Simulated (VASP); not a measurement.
# Au (P6_3/mmc) in VASP: notebook, part 2 of 2

VASP 6.6.1.

### Step 3. Single point, PBEsol (strained)

Input file INCAR:

```
PREC = Accurate
ENCUT = 500
EDIFF = 1E-6
ISMEAR = 0
SIGMA = 0.1
LREAL = F
LASPH = T
NELM = 120
ALGO = Normal
ISIF = 2
LWAVE = F
LCHARG = F
GGA = PS
NBANDS = 18
GGA_COMPAT = F
```

Input file KPOINTS:

```
Automatic mesh
0
Gamma
  18 18 10
```

Input file POSCAR:

```
Au
1.0
    2.7838824740      0.0000000000      0.0000000000
   -1.3919412370      2.4109129437      0.0000000000
    0.0000000000      0.0000000000      4.8310048000
Au
2
Direct
    0.3333333333      0.6666666667      0.7500000000
    0.6666666667      0.3333333333      0.2500000000
```

Potentials or basis: VASP PAW PBE potentials, release 64 (Au).

Started as:

```console
$ cat potpaw_PBE.64/Au/POTCAR > POTCAR
$ mpirun -np 1 vasp_std > vasp.out
```

OUTCAR:

```text
PREC = Accurate
   ENCUT = 500
   EDIFF = 1E-6
   ISMEAR = 0
   LREAL = F
   LASPH = T
   NELM = 120
   ISIF = 2
   GGA = PS

 ion  position               nearest neighbor table
   1  0.333  0.667  0.750-   2 2.90   2 2.90   2 2.90   2 2.90   2 2.90   2 2.90
   2  0.667  0.333  0.250-   1 2.90   1 2.90   1 2.90   1 2.90   1 2.90   1 2.90

  LATTYP: Found a hexagonal cell.
 ALAT       =     2.7838824740
 C/A-ratio  =     1.7353479700

  Lattice vectors:

 A1 = (   2.7838824740,   0.0000000000,   0.0000000000)
 A2 = (  -1.3919412370,   2.4109129437,   0.0000000000)
 A3 = (   0.0000000000,   0.0000000000,   4.8310048000)

Analysis of symmetry for initial positions (statically):
=====================================================================
 Subroutine PRICEL returns:
 Original cell was already a primitive cell.

 Routine SETGRP: Setting up the symmetry group for a
 hexagonal supercell.

 Subroutine GETGRP returns: Found 24 space group operations
 (whereof 12 operations were pure point group operations)
 out of a pool of 24 trial point group operations.

The static configuration has the point symmetry D_3d.
 The point group associated with its full space group is D_6h.

Analysis of symmetry for dynamics (positions and initial velocities):
=====================================================================
 Subroutine PRICEL returns:
 Original cell was already a primitive cell.

 Routine SETGRP: Setting up the symmetry group for a
 hexagonal supercell.

 Subroutine GETGRP returns: Found 24 space group operations
 (whereof 12 operations were pure point group operations)
 out of a pool of 24 trial point group operations.

The dynamic configuration has the point symmetry D_3d.
 The point group associated with its full space group is D_6h.

 Subroutine INISYM returns: Found 24 space group operations
 (whereof 12 operations are pure point group operations),
 and found     1 'primitive' translations

----------------------------------------------------------------------------------------

                                     Primitive cell

  volume of cell :      32.4242

  direct lattice vectors                    reciprocal lattice vectors
     2.783882474  0.000000000  0.000000000     0.359210566  0.207390317  0.000000000
    -1.391941237  2.410912944  0.000000000     0.000000000  0.414780634  0.000000000
     0.000000000  0.000000000  4.831004800     0.000000000  0.000000000  0.206996275

  length of vectors
     2.783882474  2.783882474  4.831004800     0.414780634  0.414780634  0.206996275

  position of ions in fractional coordinates (direct lattice)
     0.333333333  0.666666667  0.750000000
     0.666666667  0.333333333  0.250000000

  ion indices of the primitive-cell ions
   primitive index   ion index
                 1           1
                 2           2

----------------------------------------------------------------------------------------

 KPOINTS: Automatic mesh

Automatic generation of k-mesh.
 Grid dimensions read from file:
 generate k-points for:   18   18   10

 Generating k-lattice:

  Cartesian coordinates                     Fractional coordinates (reciprocal lattice)
     0.019956143  0.011521684  0.000000000     0.055555556  0.000000000  0.000000000
     0.000000000  0.023043369  0.000000000     0.000000000  0.055555556  0.000000000
     0.000000000  0.000000000  0.020699628     0.000000000  0.000000000  0.100000000

  Length of vectors
     0.023043369  0.023043369  0.020699628

  Shift w.r.t. Gamma in fractional coordinates (k-lattice)
     0.000000000  0.000000000  0.000000000

 Subroutine IBZKPT returns following result:
 ===========================================

 Found    222 irreducible k-points:

 Following reciprocal coordinates:
            Coordinates               Weight
  0.000000  0.000000  0.000000      1.000000
  0.055556 -0.000000  0.000000      6.000000
  0.111111 -0.000000  0.000000      6.000000
  0.166667 -0.000000  0.000000      6.000000
  0.222222 -0.000000  0.000000      6.000000
  0.277778  0.000000  0.000000      6.000000
[... 16 lines left out ...]
  0.333333  0.111111  0.000000     12.000000
  0.388889  0.111111  0.000000     12.000000
 [... further k-points ...]
   k-points           NKPTS =    222   k-points in BZ     NKDIM =    222   number of bands    NBANDS=     18
   number of dos      NEDOS =    301   number of ions     NIONS =      2
   total plane-waves  NPLWV =  14400
   dimension x,y,z NGX =    20 NGY =   20 NGZ =   36
   dimension x,y,z NGXF=    40 NGYF=   40 NGZF=   72
   ions per type =               2
   NGX,Y,Z   is equivalent  to a cutoff of  11.94, 11.94, 12.39 a.u.
   NGXF,Y,Z  is equivalent  to a cutoff of  23.89, 23.89, 24.78 a.u.
 SYSTEM =  unknown system
   PREC   = accura    normal or accurate (medium, high low for compatibility)
   ISTART =      0    job   : 0-new  1-cont  2-samecut
   ICHARG =      2    charge: 1-file 2-atom 10-const
   ISPIN  =      1    spin polarized calculation?
   LNONCOLLINEAR =      F non collinear calculations
   LSORBIT =      F    spin-orbit coupling
   LASPH  =      T    aspherical Exc in radial PAW
   ENCUT  =  500.0 eV  36.75 Ry    6.06 a.u.   5.08  5.08  8.81*2*pi/ulx,y,z
   NELM   =    120;   NELMIN=  2; NELMDL= -5     # of ELM steps
   EDIFF  = 0.1E-05   stopping-criterion for ELM
   LREAL  =      F    real-space projection
   EDIFFG = 0.1E-04   stopping-criterion for IOM
   NSW    =      0    number of steps for IOM
   IBRION =     -1    ionic relax: 0-MD 1-quasi-New 2-CG
   NFREE  =      0    steps in history (QN), initial steepest desc. (CG)
   ISIF   =      2    stress and relaxation
   ISYM   =      2    0-nonsym 1-usesym 2-fastsym
   POTIM  = 0.5000    time-step for ionic-motion
   TEBEG  =    0.0;   TEEND  =   0.0 temperature during run
   PSTRESS=    0.0 pullay stress
   NELECT =      22.0000    total number of electrons
   NUPDOWN=      -1.0000    fix difference up-down
   EMIN   =  10.00;   EMAX   =-10.00  energy-range for DOS
   EFERMI =   0.00;   METHOD = LEGACY
   ISMEAR =     0;   SIGMA  =   0.10  broadening in eV -4-tet -1-fermi 0-gaus
   EFERMI_NEDOS =   21; number of points for ismear=-14 and -15
   IALGO  =     38    algorithm
   IMIX   =      4    mixing-type and parameters
     AMIX     =   0.40;   BMIX     =  1.00
     AMIX_MAG =   1.60;   BMIX_MAG =  1.00
  volume/ion in A,a.u.               =      16.21       109.40
  Fermi-wavevector in a.u.,A,eV,Ry     =   1.438553  2.718470 28.156355  2.069434
  Thomas-Fermi vector in A             =   2.557507
   LORBIT       =      0    0 simple, 1 ext, 2 COOP (PROOUT), +10 PAW based schemes
   GGA     = PS    functional components
   LHFCALC =     F    Hartree Fock is set to
   AEXX    =    0.0000 exact exchange contribution
   IVDW    =     0    specifies the selected vdW correction
   LEPSILON=     F    determine dielectric tensor
   LRPA    =     F    only Hartree local field effects (RPA)
 non-spin polarized calculation
 Gauss-broadening in eV      SIGMA  =   0.10
  energy-cutoff  :      500.00
  volume of cell :       32.42
 maximum number of plane-waves:       845
   NGX = 11   NGY = 11   NGZ = 17

 number of electron      22.0000000 magnetization

 Free energy of the ion-electron system (eV)
  ---------------------------------------------------
  ext. energy  EPLUGINS =         0.00000000
  ---------------------------------------------------
  free energy    TOTEN  =        -7.77341718 eV

  energy without entropy =       -7.76952467  energy(sigma->0) =       -7.77147093

 E-fermi :  10.1734     XC(G=0): -13.1801

 val. band max:       10.1597933119   @ k =   0.4444   0.0556   0.2000
 cond. band min:      10.1878571541   @ k =   0.5000   0.0000   0.2000
 fundamental gap:      0.0280638422
 Fermi energy:        10.1734475965

 k-point     1 :       0.0000    0.0000    0.0000
  band No.  band energies     occupation
      1      -0.3351      2.00000
      2       2.1083      2.00000
      3       4.7664      2.00000
      4       5.2528      2.00000
      5       5.2528      2.00000
      6       5.5543      2.00000
[... 10 lines left out ...]
     17      29.6628      0.00000
     18      29.6628      0.00000

 k-point     2 :       0.0556   -0.0000    0.0000
  band No.  band energies     occupation
      1      -0.2284      2.00000
      2       2.2022      2.00000
      3       4.7672      2.00000
      4       5.2425      2.00000
      5       5.3276      2.00000
      6       5.5100      2.00000
[... 10 lines left out ...]
     17      28.9845      0.00000
     18      29.0700      0.00000
[... 442 lines left out ...]
 k-point    24 :       0.3889    0.1111    0.0000
  band No.  band energies     occupation
      1       3.0098      2.00000
      2       3.0869      2.00000
      3       3.4670      2.00000
      4       5.2598      2.00000
      5       5.4774      2.00000
      6       5.5715      2.00000
[... 10 lines left out ...]
     17      22.4268      0.00000
     18      25.0117      0.00000

 [... further k-points ...]
[... 5 lines left out ...]
  --------------------------------------------------------------------------------------
  -------------------------------------------------------------------------------------
  Total        2.2938763      2.2938763      1.4246390      0.0000000      0.0000000      0.0000000
  in kB      113.3471699    113.3471699     70.3956028      0.0000000      0.0000000      0.0000000
  external PRESSURE =      99.0299809 kB  Pullay stress =       0.0000000 kB

 VOLUME and BASIS-vectors are now :
 -----------------------------------------------------------------------------
  energy-cutoff  :      500.00
  volume of cell :       32.42
      direct lattice vectors                 reciprocal lattice vectors
     2.783882474  0.000000000  0.000000000     0.359210566  0.207390317  0.000000000
    -1.391941237  2.410912944  0.000000000     0.000000000  0.414780634  0.000000000
     0.000000000  0.000000000  4.831004800     0.000000000  0.000000000  0.206996275

 POSITION                                       TOTAL-FORCE (eV/Angst)
 -----------------------------------------------------------------------------------
     -0.00000      1.60728      3.62325        -0.000000      0.000000      0.000000
      1.39194      0.80364      1.20775         0.000000     -0.000000      0.000000
 -----------------------------------------------------------------------------------
    total drift:                               -0.000000      0.000000     -0.000000

  FREE ENERGIE OF THE ION-ELECTRON SYSTEM (eV)
  ---------------------------------------------------
  free  energy   TOTEN  =        -7.7734171804 eV

  energy  without entropy=       -7.7695246748  energy(sigma->0) =       -7.77147093
```

OSZICAR:

```text
N       E                     dE             d eps       ncg     rms          rms(c)
DAV:   1     0.121959836390E+03    0.12196E+03   -0.11561E+04  8008   0.116E+03
DAV:   2    -0.643551716181E+01   -0.12840E+03   -0.12292E+03  8496   0.263E+02
DAV:   3    -0.846012480019E+01   -0.20246E+01   -0.20145E+01  9338   0.335E+01
DAV:   4    -0.846854198114E+01   -0.84172E-02   -0.84164E-02  8788   0.226E+00
DAV:   5    -0.846861384380E+01   -0.71863E-04   -0.71863E-04  8936   0.222E-01    0.158E+01
DAV:   6    -0.783513355757E+01    0.63348E+00   -0.10946E+00  8258   0.974E+00    0.960E+00
DAV:   7    -0.778082947785E+01    0.54304E-01   -0.16066E-01  8814   0.371E+00    0.344E+00
DAV:   8    -0.777346681123E+01    0.73627E-02   -0.18738E-02  8312   0.121E+00    0.524E-01
DAV:   9    -0.777340864321E+01    0.58168E-04   -0.99139E-05  8880   0.900E-02    0.255E-02
DAV:  10    -0.777341672338E+01   -0.80802E-05   -0.28901E-06  8690   0.153E-02    0.301E-03
DAV:  11    -0.777341718044E+01   -0.45706E-06   -0.39630E-07  4348   0.520E-03
   1 F= -.77734172E+01 E0= -.77714709E+01  d E =-.389251E-02
```

Wall time 75 s (1 thread of Intel Xeon 8481C, shared host); peak memory 0.22 GiB.

Results:

```
Free energy            : -7.7734 eV
Pressure               : 9.9 GPa
Band gap on the k mesh : zero (bands 11 and 12 overlap by 7.34 eV)
```

Stress tensor (GPa, compression positive):
```
11.33  0.00  0.00
 0.00 11.33  0.00
 0.00  0.00  7.04
```

Levels at points of the mesh, in eV from the Fermi level:
| k point | band 9 | band 10 | band 11 | band 12 | band 13 | band 14 |
| --- | --- | --- | --- | --- | --- | --- |
| (0.00, 0.00, 0.00) | -3.60 | -2.28 | -2.28 | -1.73 | 2.45 | 14.65 |
| (0.50, 0.00, 0.00) | -1.80 | -1.63 | 0.40 | 1.81 | 5.65 | 7.20 |
| (0.00, 0.00, 0.50) | -2.76 | -2.76 | -2.76 | -2.76 | 10.15 | 10.15 |
| (0.50, 0.00, 0.50) | -1.70 | -1.70 | 0.29 | 0.29 | 4.32 | 4.32 |

Caveat: the cell differs from its parent crystal (strained); the cell stands under pressure; the PAW data sets were made with another functional, which shifts forces and pressure a little; spin-orbit coupling is left out, which moves the levels of the heavy elements.

### Step 4. Single point, PBEsol (strained)

Input file INCAR:

```
SYSTEM = Au
PREC = Accurate
ENCUT = 500
EDIFF = 1E-6
ISMEAR = 0
SIGMA = 0.1
LREAL = .False.
LASPH = .True.
NELM = 120
ALGO = Normal
ISIF = 2
LWAVE = .False.
LCHARG = .False.
GGA = PS
NBANDS = 18
GGA_COMPAT = .False.
```

Input file KPOINTS:

```
Automatic mesh
0
Gamma
  18 18 10
  0 0 0
```

Input file POSCAR:

```
Au
1.0
    2.8349224461      0.0000000000      0.0000000000
   -1.4174612230      2.4551148561      0.0000000000
    0.0000000000      0.0000000000      4.6240928000
Au
2
Direct
    0.3333333333      0.6666666667      0.7500000000
    0.6666666667      0.3333333333      0.2500000000
```

Started as:

```console
$ cat potpaw_PBE.64/Au/POTCAR > POTCAR
$ mpirun -np 1 vasp_std > vasp.out
```

Run time: 79 s. Hardware: 1 thread of Intel Xeon 8481C, shared host; peak memory 0.23 GiB.

Results (log left out):

```yaml
Free_energy: -7.7645 eV
Pressure: 11.2 GPa
Band_gap_on_the_k_mesh: zero (bands 11 and 12 overlap by 7.31 eV)
```

Stress tensor (GPa, compression positive):
```
10.16  0.00  0.00
 0.00 10.16  0.00
 0.00  0.00 13.22
```

Levels at points of the mesh, in eV from the Fermi level:
```
           k point  band 7  band 8  band 9  band 10  band 11  band 12  band 13  band 14  band 15  band 16
(0.00, 0.00, 0.00)   -4.39   -3.83   -3.83    -2.14    -2.14    -1.19     3.45    14.43    16.27    16.94
(0.50, 0.00, 0.00)   -4.02   -1.91   -1.79    -1.66     0.38     1.66     6.16     7.75     8.03    10.20
(0.00, 0.00, 0.50)   -4.87   -4.87   -2.66    -2.66    -2.66    -2.66    11.74    11.74    14.80    14.80
(0.50, 0.00, 0.50)   -2.46   -2.46   -1.76    -1.76     0.35     0.35     4.31     4.31    13.93    13.93
```

Caveat: the cell differs from its parent crystal (strained); the cell stands under pressure; the PAW data sets were made with another functional, which shifts forces and pressure a little; spin-orbit coupling is left out, which moves the levels of the heavy elements.

### Step 5. Single point, PBEsol (strained)

Input file INCAR:

```
SYSTEM = Au
PREC = Accurate ; ENCUT = 500
EDIFF = 1E-6 ; ISMEAR = 0
SIGMA = 0.1 ; LREAL = .False.
LASPH = .True. ; NELM = 120
ALGO = Normal ; ISIF = 2
LWAVE = .False. ; LCHARG = .False.
GGA = PS ; NBANDS = 18
GGA_COMPAT = .False.
```

Input file KPOINTS:

```
regular mesh
0
Gamma
  18 18 10
  0 0 0
```

Input file POSCAR:

```
Au
1.0
    2.9729333704      0.0000000000      0.0000000000
   -1.4864666852      2.5746358226      0.0000000000
    0.0000000000      0.0000000000      5.2955320000
Au
2
Direct
    0.3333333333      0.6666666667      0.7500000000
    0.6666666667      0.3333333333      0.2500000000
```

Started as:

```console
$ cat potpaw_PBE.64/Au/POTCAR > POTCAR
$ mpirun -np 1 vasp_std > vasp.out
```

It took 60 s on 1 thread of Intel Xeon 8481C, shared host; peak memory 0.26 GiB.

The run converged. Its results:

| Item | Value |
| --- | --- |
| Free energy | -7.3937 eV |
| Pressure | -17.6 GPa |
| Band gap on the k mesh | zero (bands 11 and 12 overlap by 5.87 eV) |

Stress tensor (GPa, compression positive):
```
-17.80   0.00   0.00
  0.00 -17.80   0.00
  0.00   0.00 -17.07
```

Levels at points of the mesh, in eV from the Fermi level:
```tsv
k point	band 7	band 8	band 9	band 10	band 11	band 12	band 13	band 14	band 15	band 16
(0.00, 0.00, 0.00)	-3.65	-2.82	-2.82	-2.02	-2.02	-0.73	1.27	14.19	14.86	16.48
(0.50, 0.00, 0.00)	-2.90	-1.97	-1.64	-1.54	0.51	1.45	4.89	5.86	6.47	10.24
(0.00, 0.00, 0.50)	-3.81	-3.81	-2.33	-2.33	-2.33	-2.33	8.31	8.31	15.12	15.12
(0.50, 0.00, 0.50)	-2.17	-2.17	-1.58	-1.58	0.84	0.84	3.24	3.24	11.57	11.57
```

Caveat: the cell differs from its parent crystal (strained); the cell stands under tension; the PAW data sets were made with another functional, which shifts forces and pressure a little; spin-orbit coupling is left out, which moves the levels of the heavy elements.

### Step 6. Summary

| cell | gap on the mesh (eV) | pressure (GPa) |
| --- | --- | --- |
| a = 2.884, b = 2.884, c = 4.927 Å, angles 90.0, 90.0, 120.0°, 2 atoms | none | -6.3 |
| a = 2.784, b = 2.784, c = 4.831 Å, angles 90.0, 90.0, 120.0°, 2 atoms | none | 9.9 |
| a = 2.835, b = 2.835, c = 4.624 Å, angles 90.0, 90.0, 120.0°, 2 atoms | none | 11.2 |
| a = 2.973, b = 2.973, c = 5.296 Å, angles 90.0, 90.0, 120.0°, 2 atoms | none | -17.6 |

Alike in all rows: task single point; level PBEsol; potentials or basis VASP PAW PBE potentials, release 64 (Au); no spin polarisation; k mesh 18 × 18 × 10; cutoff (eV) 500; smearing gaussian 0.1 eV.

Caveats: the PAW data sets were made with another functional, which shifts forces and pressure a little; spin-orbit coupling is left out, which moves the levels of the heavy elements; the cell stands under tension (at least some runs); the cell stands under pressure (at least some runs).

Total energies depend on the potentials used, so only differences within one code and one set of settings carry meaning.

The gap in the log of VASP goes by the Fermi energy; the results here count the filled bands.